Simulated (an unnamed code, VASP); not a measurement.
**Two plane-wave programs on CsH**

INCAR

```
SYSTEM = CsH
  PREC = Accurate
  ENCUT = 520
  EDIFF = 1E-8
  ISMEAR = -1
  SIGMA = 0.05
  LREAL = .FALSE.
  LASPH = .TRUE.
  NELM = 60
  ALGO = Normal
  ISIF = 2
  LWAVE = .FALSE.
  LCHARG = .FALSE.
  GGA = PE
  LEFG = .TRUE.
  NBANDS = 18
```

File KPOINTS:

```
regular mesh
0
G
  12 12 6
  0 0 0
```

Contents of POSCAR:

```
CsH
1.0
    5.3425412311      0.0000000000      0.0000000000
   -2.6712706156      4.6267764269      0.0000000000
    0.0000000000      0.0000000000      6.4127743000
Cs H
2 2
Direct
    0.3333333333      0.6666666667     -0.0619933793
    0.6666666667      0.3333333333      0.4380066207
    0.3333333333      0.6666666667      0.4379933793
    0.6666666667      0.3333333333      0.9379933793
```

Input for the unnamed code:

```yaml
crystal:
  lattice:
    - [5.3425412311, 0.0, 0.0]
    - [-2.6712706156, 4.6267764269, 0.0]
    - [0.0, 0.0, 6.4127743]
  atoms:
    - { symbol: Cs, position: [0.3333333333, 0.6666666667, -0.0619933793] }
    - { symbol: Cs, position: [0.6666666667, 0.3333333333, 0.4380066207] }
    - { symbol: H, position: [0.3333333333, 0.6666666667, 0.4379933793] }
    - { symbol: H, position: [0.6666666667, 0.3333333333, 0.9379933793] }
kpoints:
  mp_grid: { grid: [12, 12, 6] }
  band_path:
    path:
      - [0.0, 0.0, 0.0]
      - [0.5, 0.0, 0.0]
      - [0.3333333333, 0.3333333333, 0.0]
      - [0.0, 0.0, 0.0]
      - [0.0, 0.0, 0.5]
      - [0.5, 0.0, 0.5]
      - [0.3333333333, 0.3333333333, 0.5]
      - [0.0, 0.0, 0.5]
      - [0.5, 0.0, 0.5]
    npoints: 8
scf:
  occupations: { method: fermi_dirac, width: 0.05 }
hamiltonian:
  xc: pbe
  pseudopotentials: { kind: paw }
output:
  forces: true
  stress: true
  eigenvalues: true
  efg: { contact_densities: true }
  populations: true
  bader: true
  dos: { projected: true, de: 0.2, e_range: [-14, 8] }
```

Alike in both runs: task electric field gradients; functional PBE; k mesh 12 × 12 × 6; occupations fermi-dirac, width 0.05 eV; no spin polarisation.

```csv
,VASP,unnamed code
version,VASP 6.6.1,unnamed code
potentials or method,"VASP PAW PBE potentials, release 64 (Cs_sv, H)","PAW with the unnamed code's default frozen-core files, scalar-relativistic"
plane-wave cutoff (eV),520,420
valence electrons in the cell,20,20
```

```tsv
	VASP	unnamed code	unnamed code less VASP
gap on the k mesh at the Fermi level (eV)	2.96	2.96	+0.003
pressure (GPa)	0.0	0.0	0.00
size of Vzz on the site where it differs most (V/Å²)	11.2	11.2	-0.02
```

The unnamed code's warnings: structure snapped to symmetry.

Spin-orbit coupling is off throughout.
